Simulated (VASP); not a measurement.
# PtS2 in VASP: single point with r2SCAN

Aim: the single point of PtS2 with r2SCAN.

Program: VASP 6.6.1. These are calculated values, not measurements. Logs are shortened: lines on timing, memory, paths and dates and some standing lists are left out, and cuts for length are marked.

**1. The cell of the first run**

The cell holds a slab with vacuum, 3 atoms: a = 3.550 Å, b = 3.550 Å, c = 24.480 Å, α = 90.00°, β = 90.00°, γ = 120.00°.

**2. Single point, r2SCAN**

Input file POSCAR:

```
PtS2
1.0
    3.5496973938      0.0000000000      0.0000000000
   -1.7748486969      3.0741281188      0.0000000000
    0.0000000000      0.0000000000     24.4800000000
S Pt
2 1
Direct
    0.3333333333      0.6666666667      0.5951590000
    0.0000000000      0.0000000000      0.6960185619
    0.6666666667      0.3333333333      0.6455721529
```

Input file INCAR.step1:

```
SYSTEM = PtS2
PREC     = Accurate       ! precision mode
ENCUT    = 440            ! plane-wave cutoff, eV
ISMEAR   = 0              ! smearing method
SIGMA    = 0.04           ! smearing width, eV
LREAL    = .False.        ! projectors in reciprocal space
LASPH    = .True.         ! aspherical terms in the spheres
NELM     = 120            ! most SCF steps
LDIPOL   = .True.       
IDIPOL   = 3            
DIPOL    = 0.5 0.5 0.646
NBANDS   = 18             ! bands
GGA      = PE             ! functional
ALGO     = Normal         ! electronic algorithm
EDIFF    = 1E-5           ! SCF threshold, eV
LWAVE    = .True.         ! write WAVECAR
LCHARG   = .False.        ! write CHGCAR
GGA_COMPAT= .False.      
NELMDL   = -8
```

Input file INCAR.step2:

```
SYSTEM = PtS2
PREC     = Accurate       ! precision mode
ENCUT    = 440            ! plane-wave cutoff, eV
EDIFF    = 1E-6           ! SCF threshold, eV
ISMEAR   = 0              ! smearing method
SIGMA    = 0.04           ! smearing width, eV
LREAL    = .False.        ! projectors in reciprocal space
LASPH    = .True.         ! aspherical terms in the spheres
NELM     = 120            ! most SCF steps
ALGO     = Normal         ! electronic algorithm
ISIF     = 2              ! what is computed and relaxed
LWAVE    = .False.        ! write WAVECAR
LCHARG   = .False.        ! write CHGCAR
LDIPOL   = .True.       
IDIPOL   = 3            
DIPOL    = 0.5 0.5 0.646
METAGGA  = R2SCAN         ! meta-GGA
LMIXTAU  = .True.       
NBANDS   = 18             ! bands
ISTART   = 1            
GGA_COMPAT= .False.
```

Input file KPOINTS:

```
regular mesh
0
Gamma
  12 12 1
  0 0 0
```

Potentials or basis: VASP PAW PBE potentials, release 64 (S, Pt).

Run with:

```console
> cat potpaw_PBE.64/S/POTCAR potpaw_PBE.64/Pt/POTCAR > POTCAR
> cp INCAR.step1 INCAR
> mpirun -np 1 vasp_std > vasp.out
> cp INCAR.step2 INCAR
> mpirun -np 1 vasp_std > vasp.out
```

OUTCAR:

```text
SYSTEM = PtS2
   PREC = Accurate
   ENCUT = 440
   EDIFF = 1E-6
   ISMEAR = 0
   LREAL = .False.
   LASPH = .True.
   NELM = 120
   ISIF = 2
   METAGGA = R2SCAN
   ISTART = 1

 ion  position               nearest neighbor table
   1  0.333  0.667  0.595-   3 2.39   3 2.39   3 2.39
   2  0.000  0.000  0.696-   3 2.39   3 2.39   3 2.39
   3  0.667  0.333  0.646-   1 2.39   1 2.39   1 2.39   2 2.39   2 2.39   2 2.39

  LATTYP: Found a hexagonal cell.
 ALAT       =     3.5496973938
 C/A-ratio  =     6.8963625020

  Lattice vectors:

 A1 = (   3.5496973938,   0.0000000000,   0.0000000000)
 A2 = (  -1.7748486969,   3.0741281188,   0.0000000000)
 A3 = (   0.0000000000,   0.0000000000,  24.4800000000)

Analysis of symmetry for initial positions (statically):
=====================================================================
 Subroutine PRICEL returns:
 Original cell was already a primitive cell.

 Routine SETGRP: Setting up the symmetry group for a
 hexagonal supercell.

 Subroutine GETGRP returns: Found  6 space group operations
 (whereof  6 operations were pure point group operations)
 out of a pool of 24 trial point group operations.

The static configuration has the point symmetry C_3v.

Analysis of symmetry for dynamics (positions and initial velocities):
=====================================================================
 Subroutine PRICEL returns:
 Original cell was already a primitive cell.

 Routine SETGRP: Setting up the symmetry group for a
 hexagonal supercell.

 Subroutine GETGRP returns: Found  6 space group operations
 (whereof  6 operations were pure point group operations)
 out of a pool of 24 trial point group operations.

The dynamic configuration has the point symmetry C_3v.

 Subroutine INISYM returns: Found  6 space group operations
 (whereof  6 operations are pure point group operations),
 and found     1 'primitive' translations

----------------------------------------------------------------------------------------

                                     Primitive cell

  volume of cell :     267.1313

  direct lattice vectors                    reciprocal lattice vectors
     3.549697394  0.000000000  0.000000000     0.281714154  0.162647743  0.000000000
    -1.774848697  3.074128119  0.000000000     0.000000000  0.325295486  0.000000000
     0.000000000  0.000000000 24.480000000     0.000000000  0.000000000  0.040849673

  length of vectors
     3.549697394  3.549697394 24.480000000     0.325295486  0.325295486  0.040849673

  position of ions in fractional coordinates (direct lattice)
     0.333333333  0.666666667  0.595159000
     0.000000000  0.000000000  0.696018562
     0.666666667  0.333333333  0.645572153

  ion indices of the primitive-cell ions
   primitive index   ion index
                 1           1
                 2           2
                 3           3

----------------------------------------------------------------------------------------

 KPOINTS: regular mesh

Automatic generation of k-mesh.
 Grid dimensions read from file:
 generate k-points for:   12   12    1

 Generating k-lattice:

  Cartesian coordinates                     Fractional coordinates (reciprocal lattice)
     0.023476180  0.013553979  0.000000000     0.083333333 -0.000000000  0.000000000
     0.000000000  0.027107957  0.000000000     0.000000000  0.083333333  0.000000000
     0.000000000  0.000000000  0.040849673     0.000000000  0.000000000  1.000000000

  Length of vectors
     0.027107957  0.027107957  0.040849673

  Shift w.r.t. Gamma in fractional coordinates (k-lattice)
     0.000000000  0.000000000  0.000000000

 Subroutine IBZKPT returns following result:
 ===========================================

 Found     19 irreducible k-points:

 Following reciprocal coordinates:
            Coordinates               Weight
  0.000000  0.000000  0.000000      1.000000
  0.083333  0.000000  0.000000      6.000000
  0.166667  0.000000  0.000000      6.000000
  0.250000  0.000000  0.000000      6.000000
  0.333333  0.000000  0.000000      6.000000
  0.416667  0.000000  0.000000      6.000000
[... 11 lines left out ...]
  0.333333  0.250000  0.000000     12.000000
  0.333333  0.333333  0.000000      2.000000
   k-points           NKPTS =     19   k-points in BZ     NKDIM =     19   number of bands    NBANDS=     18
   number of dos      NEDOS =    301   number of ions     NIONS =      3
   total plane-waves  NPLWV =  96768
   dimension x,y,z NGX =    24 NGY =   24 NGZ =  168
   dimension x,y,z NGXF=    48 NGYF=   48 NGZF=  336
   ions per type =               2   1
   NGX,Y,Z   is equivalent  to a cutoff of  11.24, 11.24, 11.41 a.u.
   NGXF,Y,Z  is equivalent  to a cutoff of  22.48, 22.48, 22.82 a.u.
 SYSTEM =  PtS2
   PREC   = accura    normal or accurate (medium, high low for compatibility)
   ISTART =      1    job   : 0-new  1-cont  2-samecut
   ICHARG =      0    charge: 1-file 2-atom 10-const
   ISPIN  =      1    spin polarized calculation?
   LNONCOLLINEAR =      F non collinear calculations
   LSORBIT =      F    spin-orbit coupling
   LASPH  =      T    aspherical Exc in radial PAW
   ENCUT  =  440.0 eV  32.34 Ry    5.69 a.u.   6.07  6.07 41.87*2*pi/ulx,y,z
   NELM   =    120;   NELMIN=  2; NELMDL=  0     # of ELM steps
   EDIFF  = 0.1E-05   stopping-criterion for ELM
   LREAL  =      F    real-space projection
   EDIFFG = 0.1E-04   stopping-criterion for IOM
   NSW    =      0    number of steps for IOM
   IBRION =     -1    ionic relax: 0-MD 1-quasi-New 2-CG
   NFREE  =      0    steps in history (QN), initial steepest desc. (CG)
   ISIF   =      2    stress and relaxation
   ISYM   =      2    0-nonsym 1-usesym 2-fastsym
   POTIM  = 0.5000    time-step for ionic-motion
   TEBEG  =    0.0;   TEEND  =   0.0 temperature during run
   PSTRESS=    0.0 pullay stress
   NELECT =      22.0000    total number of electrons
   NUPDOWN=      -1.0000    fix difference up-down
   EMIN   =  10.00;   EMAX   =-10.00  energy-range for DOS
   EFERMI =   0.00;   METHOD = LEGACY
   ISMEAR =     0;   SIGMA  =   0.04  broadening in eV -4-tet -1-fermi 0-gaus
   EFERMI_NEDOS =   21; number of points for ismear=-14 and -15
   IALGO  =     38    algorithm
   IMIX   =      4    mixing-type and parameters
     AMIX     =   0.40;   BMIX     =  1.00
     AMIX_MAG =   1.60;   BMIX_MAG =  1.00
  volume/ion in A,a.u.               =      89.04       600.90
  Fermi-wavevector in a.u.,A,eV,Ry     =   0.712264  1.345983  6.902502  0.507320
  Thomas-Fermi vector in A             =   1.799593
   LORBIT       =      0    0 simple, 1 ext, 2 COOP (PROOUT), +10 PAW based schemes
   METAGGA = R2SCAN    functional components
   LHFCALC =     F    Hartree Fock is set to
   AEXX    =    0.0000 exact exchange contribution
   IVDW    =     0    specifies the selected vdW correction
   LEPSILON=     F    determine dielectric tensor
   LRPA    =     F    only Hartree local field effects (RPA)
 non-spin polarized calculation
 Gauss-broadening in eV      SIGMA  =   0.04
  energy-cutoff  :      440.00
  volume of cell :      267.13
 maximum number of plane-waves:      5682
   NGX = 13   NGY = 13   NGZ = 83

 dipolmoment           0.000000      0.000000     -0.000000 electrons x Angstroem

 number of electron      21.9999988 magnetization

 dipolmoment           0.000000      0.000000      0.000005 electrons x Angstroem

 Free energy of the ion-electron system (eV)
  ---------------------------------------------------
  ext. energy  EPLUGINS =         0.00000000
  ---------------------------------------------------
  free energy    TOTEN  =       -68.82486844 eV

  energy without entropy =      -68.82486844  energy(sigma->0) =      -68.82486844

 E-fermi :  -3.9245     XC(G=0):  -2.6580

 val. band max:       -4.1279503245   @ k =   0.1667   0.1667   0.0000
 cond. band min:      -2.0958814061   @ k =   0.2500   0.0000   0.0000
 fundamental gap:      2.0320689184
 Fermi energy:        -3.9245041794

 k-point     1 :       0.0000    0.0000    0.0000
  band No.  band energies     occupation
      1     -18.7432      2.00000
      2     -16.4408      2.00000
      3      -9.8694      2.00000
      4      -9.8694      2.00000
      5      -9.5560      2.00000
      6      -7.1363      2.00000
[... 10 lines left out ...]
     17       2.7279      0.00000
     18       3.4870      0.00000

 k-point     2 :       0.0833    0.0000    0.0000
  band No.  band energies     occupation
      1     -18.6527      2.00000
      2     -16.4621      2.00000
      3      -9.8608      2.00000
      4      -9.8117      2.00000
      5      -9.4728      2.00000
      6      -7.2671      2.00000
[... 10 lines left out ...]
     17       3.0234      0.00000
     18       3.6118      0.00000

 k-point     3 :       0.1667    0.0000    0.0000
  band No.  band energies     occupation
      1     -18.3924      2.00000
      2     -16.5207      2.00000
      3      -9.8172      2.00000
      4      -9.6571      2.00000
      5      -9.2361      2.00000
      6      -7.7040      2.00000
[... 10 lines left out ...]
     17       3.3802      0.00000
     18       3.7654      0.00000

 k-point     4 :       0.2500    0.0000    0.0000
  band No.  band energies     occupation
      1     -18.0002      2.00000
      2     -16.5998      2.00000
      3      -9.7404      2.00000
      4      -9.4664      2.00000
      5      -8.9481      2.00000
      6      -8.3143      2.00000
[... 270 lines left out ...]
      4      -9.4043      2.00000
      5      -8.8313      2.00000
      6      -7.9721      2.00000
[... 10 lines left out ...]
     17       5.6992      0.00000
     18       5.8815      0.00000

 k-point    18 :       0.3333    0.2500    0.0000
  band No.  band energies     occupation
      1     -16.8417      2.00000
      2     -16.7482      2.00000
      3     -10.0052      2.00000
      4      -9.4311      2.00000
      5      -8.9461      2.00000
      6      -7.7729      2.00000
[... 10 lines left out ...]
     17       5.9940      0.00000
     18       6.4390      0.00000

 k-point    19 :       0.3333    0.3333    0.0000
  band No.  band energies     occupation
      1     -16.7608      2.00000
      2     -16.7586      2.00000
      3      -9.6630      2.00000
      4      -9.4481      2.00000
      5      -9.4468      2.00000
      6      -7.6835      2.00000
[... 10 lines left out ...]
     17       6.0830      0.00000
     18       6.1079      0.00000

------------------------ aborting loop because EDIFF is reached ----------------------------------------

 vacuum level on the upper side and lower side of the slab       (xc-potential included)        -0.038        -0.034

  FORCE on cell =-STRESS in cart. coord.  units (eV):
  Direction    XX          YY          ZZ          XY          YZ          ZX
  --------------------------------------------------------------------------------------
  -------------------------------------------------------------------------------------
  Total       -0.3221078     -0.3221078     -0.0746992      0.0000000      0.0000000     -0.0000000
  in kB       -1.9319108     -1.9319108     -0.4480243      0.0000000      0.0000000     -0.0000000
  external PRESSURE =      -1.4372820 kB  Pullay stress =       0.0000000 kB

 VOLUME and BASIS-vectors are now :
 -----------------------------------------------------------------------------
  energy-cutoff  :      440.00
  volume of cell :      267.13
      direct lattice vectors                 reciprocal lattice vectors
     3.549697394  0.000000000  0.000000000     0.281714154  0.162647743  0.000000000
    -1.774848697  3.074128119  0.000000000     0.000000000  0.325295486  0.000000000
     0.000000000  0.000000000 24.480000000     0.000000000  0.000000000  0.040849673

 POSITION                                       TOTAL-FORCE (eV/Angst)
 -----------------------------------------------------------------------------------
     -0.00000      2.04942     14.56949         0.000000      0.000000      0.018685
      0.00000      0.00000     17.03853        -0.000000     -0.000000     -0.026569
      1.77485      1.02471     15.80361         0.000000     -0.000000      0.007884
 -----------------------------------------------------------------------------------
    total drift:                                0.000001      0.000000     -0.000388

  FREE ENERGIE OF THE ION-ELECTRON SYSTEM (eV)
  ---------------------------------------------------
  free  energy   TOTEN  =       -68.8248684368 eV

  energy  without entropy=      -68.8248684368  energy(sigma->0) =      -68.82486844

 vacuum level on the upper side and lower side of the slab         2.480         2.485
```

Wall time 6.6 min (1 thread of Intel Xeon 8481C, shared host); peak memory 0.37 GiB.

What came out:

- Free energy: -68.8249 eV
- Largest force: 0.027 eV/Å
- Band gap on the k mesh: 2.03 eV (least direct gap 2.19 eV)

Forces on the atoms (eV/Å):
```
S    0.000  0.000  0.019
S    0.000  0.000 -0.027
Pt   0.000  0.000  0.008
```

Levels at points of the mesh, in eV from the valence-band top:
```
           k point  band 7  band 8  band 9  band 10  band 11  band 12  band 13  band 14  band 15  band 16
(0.00, 0.00, 0.00)   -3.01   -0.83   -0.67    -0.24    -0.24     3.47     3.47     6.21     6.45     6.80
(0.50, 0.00, 0.00)   -2.31   -2.22   -2.03    -1.75    -1.43     3.10     3.25     5.99     7.38     9.16
```

Caveat: the PAW data sets were made with another functional, which shifts forces and pressure a little; spin-orbit coupling is left out, which moves the levels of the heavy elements.
